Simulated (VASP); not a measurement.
# B5W (F-43m) in VASP: single point with PBE

Aim: the single point of B5W with PBE.

Program: VASP 6.6.1. These are calculated values, not measurements. Logs are shortened: lines on timing, memory, paths and dates and some standing lists are left out, and cuts for length are marked.

**1. The cell of the first run**

The structure is cubic, space group F-43m (No. 216). The conventional cell has a = 5.678 Å, b = 5.678 Å, c = 5.678 Å, α = 90.00°, β = 90.00°, γ = 90.00°. B (site symmetry 3m) has 9 B at 1.94 to 2.35 Å and 3 W at 2.36 Å within 2.6 Å. Within 3.1 Å of B (site symmetry -43m) lie 12 B at 2.35 Å and 4 W at 2.46 Å. Within 3.1 Å of W (site symmetry -43m) lie 16 B at 2.36 to 2.46 Å.

The cell was generated, and may not be a known phase.

**2. Single point, PBE**

INCAR

```
SYSTEM = B5W
ALGO = Normal
EDIFF = 1E-6
ENCUT = 500
GGA = PE
GGA_COMPAT = .FALSE.
ISIF = 2
ISMEAR = 0
LASPH = .TRUE.
LCHARG = .TRUE.
LELF = .TRUE.
LREAL = .FALSE.
LVHAR = .TRUE.
LWAVE = .FALSE.
NBANDS = 24
NELM = 120
PREC = Accurate
SIGMA = 0.1
```

KPOINTS

```
k-points
0
G
  12 12 12
  0 0 0
```

POSCAR

```
B5W
1.0
    0.0000000000      2.8388678540      2.8388678540
    2.8388678540      0.0000000000      2.8388678540
    2.8388678540      2.8388678540      0.0000000000
B W
5 1
Direct
    0.3790078943      0.3790078943      0.8629763172
    0.3790078943      0.8629763172      0.3790078943
    0.8629763172      0.3790078943      0.3790078943
    0.3790078943      0.3790078943      0.3790078943
    0.7500000000      0.7500000000      0.7500000000
    0.0000000000      0.0000000000      0.0000000000
```

Potentials or basis: VASP PAW PBE potentials, release 64 (B, W_sv).

Started as:

```
$ cat potpaw_PBE.64/B/POTCAR potpaw_PBE.64/W_sv/POTCAR > POTCAR
$ mpirun -np 1 vasp_std > vasp.out
```

OUTCAR:

```text
SYSTEM = B5W
   EDIFF = 1E-6
   ENCUT = 500
   GGA = PE
   ISIF = 2
   ISMEAR = 0
   LASPH = .TRUE.
   LREAL = .FALSE.
   NELM = 120
   PREC = Accurate

 ion  position               nearest neighbor table
   1  0.379  0.379  0.863-   2 1.94   3 1.94   4 1.94   4 2.07   2 2.07   3 2.07   6 2.36   6 2.36
                             6 2.36
   2  0.379  0.863  0.379-   1 1.94   3 1.94   4 1.94   1 2.07   4 2.07   3 2.07   6 2.36   6 2.36
                             6 2.36
   3  0.863  0.379  0.379-   1 1.94   2 1.94   4 1.94   4 2.07   1 2.07   2 2.07   6 2.36   6 2.36
                             6 2.36
   4  0.379  0.379  0.379-   1 1.94   2 1.94   3 1.94   1 2.07   2 2.07   3 2.07   6 2.36   6 2.36
                             6 2.36
   5  0.750  0.750  0.750-   6 2.46   6 2.46   6 2.46   6 2.46
   6  0.000  0.000  0.000-   2 2.36   3 2.36   1 2.36   3 2.36   1 2.36   2 2.36   4 2.36   4 2.36
                             4 2.36   1 2.36   3 2.36   2 2.36   5 2.46   5 2.46   5 2.46   5 2.46

  LATTYP: Found a face centered cubic cell.
 ALAT       =     5.6777357080

  Lattice vectors:

 A1 = (   0.0000000000,   2.8388678540,   2.8388678540)
 A2 = (   2.8388678540,   0.0000000000,   2.8388678540)
 A3 = (   2.8388678540,   2.8388678540,   0.0000000000)

Analysis of symmetry for initial positions (statically):
=====================================================================
 Subroutine PRICEL returns:
 Original cell was already a primitive cell.

 Routine SETGRP: Setting up the symmetry group for a
 face centered cubic supercell.

 Subroutine GETGRP returns: Found 24 space group operations
 (whereof 24 operations were pure point group operations)
 out of a pool of 48 trial point group operations.

The static configuration has the point symmetry T_d .

Analysis of symmetry for dynamics (positions and initial velocities):
=====================================================================
 Subroutine PRICEL returns:
 Original cell was already a primitive cell.

 Routine SETGRP: Setting up the symmetry group for a
 face centered cubic supercell.

 Subroutine GETGRP returns: Found 24 space group operations
 (whereof 24 operations were pure point group operations)
 out of a pool of 48 trial point group operations.

The dynamic configuration has the point symmetry T_d .

 Subroutine INISYM returns: Found 24 space group operations
 (whereof 24 operations are pure point group operations),
 and found     1 'primitive' translations

----------------------------------------------------------------------------------------

                                     Primitive cell

  volume of cell :      45.7578

  direct lattice vectors                    reciprocal lattice vectors
     0.000000000  2.838867854  2.838867854    -0.176126550  0.176126550  0.176126550
     2.838867854  0.000000000  2.838867854     0.176126550 -0.176126550  0.176126550
     2.838867854  2.838867854  0.000000000     0.176126550  0.176126550 -0.176126550

  length of vectors
     4.014765421  4.014765421  4.014765421     0.305060133  0.305060133  0.305060133

  position of ions in fractional coordinates (direct lattice)
     0.379007894  0.379007894  0.862976317
     0.379007894  0.862976317  0.379007894
     0.862976317  0.379007894  0.379007894
     0.379007894  0.379007894  0.379007894
     0.750000000  0.750000000  0.750000000
     0.000000000  0.000000000  0.000000000

  ion indices of the primitive-cell ions
   primitive index   ion index
                 1           1
                 2           2
                 3           3
                 4           4
                 5           5
                 6           6

----------------------------------------------------------------------------------------

 KPOINTS: k-points

Automatic generation of k-mesh.
 Grid dimensions read from file:
 generate k-points for:   12   12   12

 Generating k-lattice:

  Cartesian coordinates                     Fractional coordinates (reciprocal lattice)
    -0.014677212  0.014677212  0.014677212     0.083333333  0.000000000  0.000000000
     0.014677212 -0.014677212  0.014677212     0.000000000  0.083333333  0.000000000
     0.014677212  0.014677212 -0.014677212     0.000000000  0.000000000  0.083333333

  Length of vectors
     0.025421678  0.025421678  0.025421678

  Shift w.r.t. Gamma in fractional coordinates (k-lattice)
     0.000000000  0.000000000  0.000000000

 Subroutine IBZKPT returns following result:
 ===========================================

 Found     72 irreducible k-points:

 Following reciprocal coordinates:
            Coordinates               Weight
  0.000000  0.000000  0.000000      1.000000
  0.083333  0.000000  0.000000      8.000000
  0.166667  0.000000  0.000000      8.000000
  0.250000  0.000000  0.000000      8.000000
  0.333333  0.000000  0.000000      8.000000
  0.416667  0.000000  0.000000      8.000000
[... 16 lines left out ...]
  0.500000  0.166667  0.000000     24.000000
 -0.416667  0.166667  0.000000     24.000000
 [... further k-points ...]
   k-points           NKPTS =     72   k-points in BZ     NKDIM =     72   number of bands    NBANDS=     24
   number of dos      NEDOS =    301   number of ions     NIONS =      6
   total plane-waves  NPLWV =  27000
   dimension x,y,z NGX =    30 NGY =   30 NGZ =   30
   dimension x,y,z NGXF=    60 NGYF=   60 NGZF=   60
   ions per type =               5   1
   NGX,Y,Z   is equivalent  to a cutoff of  12.42, 12.42, 12.42 a.u.
   NGXF,Y,Z  is equivalent  to a cutoff of  24.85, 24.85, 24.85 a.u.
 SYSTEM =  B5W
   PREC   = accura    normal or accurate (medium, high low for compatibility)
   ISTART =      0    job   : 0-new  1-cont  2-samecut
   ICHARG =      2    charge: 1-file 2-atom 10-const
   ISPIN  =      1    spin polarized calculation?
   LNONCOLLINEAR =      F non collinear calculations
   LSORBIT =      F    spin-orbit coupling
   LASPH  =      T    aspherical Exc in radial PAW
   ENCUT  =  500.0 eV  36.75 Ry    6.06 a.u.   7.32  7.32  7.32*2*pi/ulx,y,z
   NELM   =    120;   NELMIN=  2; NELMDL= -5     # of ELM steps
   EDIFF  = 0.1E-05   stopping-criterion for ELM
   LREAL  =      F    real-space projection
   EDIFFG = 0.1E-04   stopping-criterion for IOM
   NSW    =      0    number of steps for IOM
   IBRION =     -1    ionic relax: 0-MD 1-quasi-New 2-CG
   NFREE  =      0    steps in history (QN), initial steepest desc. (CG)
   ISIF   =      2    stress and relaxation
   ISYM   =      2    0-nonsym 1-usesym 2-fastsym
   POTIM  = 0.5000    time-step for ionic-motion
   TEBEG  =    0.0;   TEEND  =   0.0 temperature during run
   PSTRESS=    0.0 pullay stress
   NELECT =      29.0000    total number of electrons
   NUPDOWN=      -1.0000    fix difference up-down
   EMIN   =  10.00;   EMAX   =-10.00  energy-range for DOS
   EFERMI =   0.00;   METHOD = LEGACY
   ISMEAR =     0;   SIGMA  =   0.10  broadening in eV -4-tet -1-fermi 0-gaus
   EFERMI_NEDOS =   21; number of points for ismear=-14 and -15
   IALGO  =     38    algorithm
   IMIX   =      4    mixing-type and parameters
     AMIX     =   0.40;   BMIX     =  1.00
     AMIX_MAG =   1.60;   BMIX_MAG =  1.00
  volume/ion in A,a.u.               =       7.63        51.46
  Fermi-wavevector in a.u.,A,eV,Ry     =   1.406217  2.657365 26.904787  1.977446
  Thomas-Fermi vector in A             =   2.528600
   LORBIT       =      0    0 simple, 1 ext, 2 COOP (PROOUT), +10 PAW based schemes
   GGA     = PE    functional components
   LHFCALC =     F    Hartree Fock is set to
   AEXX    =    0.0000 exact exchange contribution
   IVDW    =     0    specifies the selected vdW correction
   LEPSILON=     F    determine dielectric tensor
   LRPA    =     F    only Hartree local field effects (RPA)
 non-spin polarized calculation
 Gauss-broadening in eV      SIGMA  =   0.10
  energy-cutoff  :      500.00
  volume of cell :       45.76
 maximum number of plane-waves:      1211
 NGX is ok and might be reduce to    30

 number of electron      28.9999998 magnetization

 Free energy of the ion-electron system (eV)
  ---------------------------------------------------
  ext. energy  EPLUGINS =         0.00000000
  ---------------------------------------------------
  free energy    TOTEN  =       -42.43806985 eV

  energy without entropy =      -42.42926101  energy(sigma->0) =      -42.43366543

 E-fermi :  11.0201     XC(G=0): -13.1963

 val. band max:       11.0043118536   @ k =  -0.4167   0.3333   0.1667
 cond. band min:      11.0326219512   @ k =  -0.3333   0.2500   0.0833
 fundamental gap:      0.0283100976
 Fermi energy:        11.0201107797

 k-point     1 :       0.0000    0.0000    0.0000
  band No.  band energies     occupation
      1     -63.3082      2.00000
      2     -27.6912      2.00000
      3     -27.6912      2.00000
      4     -27.6912      2.00000
      5      -5.9093      2.00000
      6       1.9762      2.00000
[... 16 lines left out ...]
     23      17.8391      0.00000
     24      20.2063      0.00000

 k-point     2 :       0.0833    0.0000    0.0000
  band No.  band energies     occupation
      1     -63.3082      2.00000
      2     -27.6948      2.00000
      3     -27.6918      2.00000
      4     -27.6918      2.00000
      5      -5.8159      2.00000
      6       1.7088      2.00000
[... 16 lines left out ...]
     23      17.7545      0.00000
     24      20.1669      0.00000

 k-point     3 :       0.1667    0.0000    0.0000
  band No.  band energies     occupation
      1     -63.3080      2.00000
      2     -27.7044      2.00000
      3     -27.6935      2.00000
      4     -27.6935      2.00000
      5      -5.5397      2.00000
      6       0.9826      2.00000
[... 16 lines left out ...]
     23      17.6229      0.00000
     24      19.7812      0.00000
[... 514 lines left out ...]
 k-point    23 :       0.5000    0.1667    0.0000
  band No.  band energies     occupation
      1     -63.3073      2.00000
      2     -27.7388      2.00000
      3     -27.7079      2.00000
      4     -27.7033      2.00000
      5      -3.3196      2.00000
      6      -1.9422      2.00000
[... 16 lines left out ...]
     23      17.0526      0.00000
     24      18.1114      0.00000

 k-point    24 :      -0.4167    0.1667    0.0000
  band No.  band energies     occupation
      1     -63.3073      2.00000
      2     -27.7393      2.00000
      3     -27.7096      2.00000
      4     -27.7023      2.00000
      5      -3.1170      2.00000
      6      -2.1596      2.00000
[... 16 lines left out ...]
     23      17.0275      0.00000
     24      18.1560      0.00000

 [... further k-points ...]
[... 5 lines left out ...]
  --------------------------------------------------------------------------------------
  -------------------------------------------------------------------------------------
  Total        0.0948257      0.0948257      0.0948257      0.0000000      0.0000000     -0.0000000
  in kB        3.3202509      3.3202509      3.3202509      0.0000000      0.0000000     -0.0000000
  external PRESSURE =       3.3202509 kB  Pullay stress =       0.0000000 kB

 VOLUME and BASIS-vectors are now :
 -----------------------------------------------------------------------------
  energy-cutoff  :      500.00
  volume of cell :       45.76
      direct lattice vectors                 reciprocal lattice vectors
     0.000000000  2.838867854  2.838867854    -0.176126550  0.176126550  0.176126550
     2.838867854  0.000000000  2.838867854     0.176126550 -0.176126550  0.176126550
     2.838867854  2.838867854  0.000000000     0.176126550  0.176126550 -0.176126550

 POSITION                                       TOTAL-FORCE (eV/Angst)
 -----------------------------------------------------------------------------------
      3.52583      3.52583      2.15191        -0.001428     -0.001428      0.001428
      3.52583      2.15191      3.52583        -0.001428      0.001428     -0.001428
      2.15191      3.52583      3.52583         0.001428     -0.001428     -0.001428
      2.15191      2.15191      2.15191         0.001428      0.001428      0.001428
      4.25830      4.25830      4.25830        -0.000000      0.000000      0.000000
      0.00000      0.00000      0.00000        -0.000000      0.000000      0.000000
 -----------------------------------------------------------------------------------
    total drift:                               -0.000000     -0.000000      0.000000

  FREE ENERGIE OF THE ION-ELECTRON SYSTEM (eV)
  ---------------------------------------------------
  free  energy   TOTEN  =       -42.4380698525 eV

  energy  without entropy=      -42.4292610090  energy(sigma->0) =      -42.43366543
```

It took 2 min on 1 thread of Intel Xeon 8481C, shared host; peak memory 0.21 GiB.

Results:

```
Free energy            : -42.4381 eV
Pressure               : 0.3 GPa
Band gap on the k mesh : zero (an odd number of electrons rules out a gap without spin polarisation)
```

Forces on the atoms (eV/Å):
```
B   -0.001 -0.001  0.001
B   -0.001  0.001 -0.001
B    0.001 -0.001 -0.001
B    0.001  0.001  0.001
B    0.000  0.000  0.000
W    0.000  0.000  0.000
```

Caveat: spin-orbit coupling is left out, which moves the levels of the heavy elements; an odd number of electrons without spin polarisation forces a metal; a magnetic or distorted state may lie lower.

The gap in the log of VASP goes by the Fermi energy; the results here count the filled bands.